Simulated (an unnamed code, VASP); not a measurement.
# Cd2SnO3 in VASP and in the unnamed code

```
Cd Sn O
1.0
     3.78344    0.00000    0.00000
    -1.89172    3.27655    0.00000
     0.00000    0.00000    8.02271
Cd Sn O
2 1 3
Direct
  0.66667 0.33333 0.32563
  0.66667 0.33333 0.67437
  0.00000 0.00000 0.00000
  0.00000 0.00000 0.50000
  0.33333 0.66667 0.00000
  0.33333 0.66667 0.50000
```

Change from the starting cell: species swapped into the La2Al3Ge type (P-6m2, No. 187).

Alike in both runs: functional PBE; k mesh 6 × 6 × 2; occupations gaussian, width 0.1 eV; no spin polarisation.

The unnamed code relaxed the structure, and its values are those at the end. VASP's run is a single point on that final structure, the one shown.

|  | VASP | unnamed code |
| --- | --- | --- |
| version | VASP 6.6.1 | unnamed code |
| potentials or method | VASP PAW PBE potentials, release 64 (Cd, Sn_d, O) | scalar-relativistic, plane waves, PAW |
| plane-wave cutoff (eV) | 520 | 420 |
| valence electrons in the cell | 56 | 72 |

The unnamed code gave:

```
gap on the k mesh at the Fermi level (eV) : none
pressure (GPa)                            : 0.0
rms of the force components (eV/Å)        : 0.003
```

Task: Which values does VASP return?

Result: gap on the k mesh at the Fermi level (eV): none; pressure (GPa): 0.3; rms of the force components (eV/Å): 0.028.

A gap of «none» marks a metal or a gap that the smearing closes. VASP's potentials hold 56 valence electrons a cell and the unnamed code's 72, so a difference there can come from the potentials and not from the codes.

The k mesh is coarse, so the values compare programs but aren't converged.

Cost of the runs:

|  | VASP | unnamed code |
| --- | --- | --- |
| wall time | not given | 79 s |
| run on | 1 core | 1 thread |
| processor | AMD EPYC 7R13 (Zen 3) | Intel Xeon at 2.7 GHz |
| launch command | `mpirun -np 1 vasp_std > vasp.out` | `dft run input.yaml --threads 1 --pin off --max-ram 2560MiB --backend cpu --events-out ev --progress --plain --runs-dir out` |

Each time is that of a single run on a host shared with other jobs, which can slow it. The unnamed code's time covers its whole relaxation, of 10 steps. The unnamed code was a development build.
